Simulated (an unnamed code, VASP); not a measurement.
## One calculation of GaSb3, two programs

Contents of INCAR:

```
SYSTEM = GaSb3
PREC = Accurate
ENCUT = 600
EDIFF = 1E-6
ISMEAR = 0
SIGMA = 0.1
LREAL = .FALSE.
LASPH = .TRUE.
NELM = 60
ALGO = Normal
ISIF = 3
LWAVE = .FALSE.
LCHARG = .FALSE.
GGA = PE
IBRION = 2
NSW = 90
EDIFFG = -0.04
```

File KPOINTS:

```
Automatic mesh
0
G
  4 4 4
  0 0 0
```

File POSCAR:

```
GaSb3
1.0
    3.1437581100     -3.2138162800      0.0000000000
    3.1437581100      3.2138162800      0.0000000000
    0.0000000000      0.0000000000      6.6203402600
Ga Sb
1 3
Direct
    0.5000000000      0.5000000000      0.0000000000
    0.7301653000      0.2698347000      0.5000000000
    0.2698347000      0.7301653000      0.5000000000
    0.0000000000      0.0000000000      0.0000000000
```

Input for the unnamed code:

```yaml
crystal:
  lattice:
    - [3.14375811, -3.21381628, 0.0]
    - [3.14375811, 3.21381628, 0.0]
    - [0.0, 0.0, 6.62034026]
  atoms:
    - { symbol: Ga, position: [0.5, 0.5, 0.0] }
    - { symbol: Sb, position: [0.7301653, 0.2698347, 0.5] }
    - { symbol: Sb, position: [0.2698347, 0.7301653, 0.5] }
    - { symbol: Sb, position: [0.0, 0.0, 0.0] }
basis:
  ecutwfc: 420
kpoints:
  mp_grid: { grid: [4, 4, 4] }
hamiltonian:
  xc: pbe
scf:
  occupations: { method: gaussian, width: 0.1 }
  lower_state_search: "off"
output:
  forces: true
  stress: true
  eigenvalues: true
relax:
  adjacent_minimum: "off"
  f_tol: 0.04
  max_steps: 70
  cell: { stress_tol: 0.4 }
```

Alike in both runs: task relaxation of cell and atoms; functional PBE; k mesh 4 × 4 × 4; occupations gaussian, width 0.1 eV; no spin polarisation.

|  | VASP | unnamed code |
| --- | --- | --- |
| version | VASP 6.6.1 | unnamed code |
| potentials or method | VASP PAW PBE potentials, release 64 (Ga_d, Sb), cutoff 600 eV | scalar-relativistic, plane waves, PAW |
| valence electrons in the cell | 28 | 58 |

|  | VASP | unnamed code | unnamed code less VASP |
| --- | --- | --- | --- |
| gap on the k mesh at the Fermi level, each at its own relaxed structure (eV) | none | none | - |
| relaxed volume (Å³/atom) | 26.89 | 26.86 | -0.023 |
| relaxed length of the cell vector where the two differ most in proportion (Å) | 5.548 | 5.633 | +0.0853 |

A gap of «none» marks a metal or a gap that the smearing closes. VASP's potentials hold 28 valence electrons a cell and the unnamed code's 58, so a difference there can come from the potentials and not from the codes.

Spin-orbit coupling is off throughout. Noted on VASP's run: the volume moved by over 15 %.

How long it took:

|  | unnamed code | VASP |
| --- | --- | --- |
| wall time | 60 s | not given |
| run on | 1 thread | 1 core |
| processor | Intel Xeon at 2.7 GHz | Intel Xeon 6975P-C (Granite Rapids) |
| launch command | `dft run input.yaml --threads 1 --pin off --max-ram 2560MiB --backend cpu --events-out ev --progress --plain --runs-dir out` | `mpirun -np 1 vasp_std > vasp.out` |

Each time is that of a single run on a shared host, so it is rough. The unnamed code's time covers its whole relaxation, of 7 steps. The unnamed code was a development build.
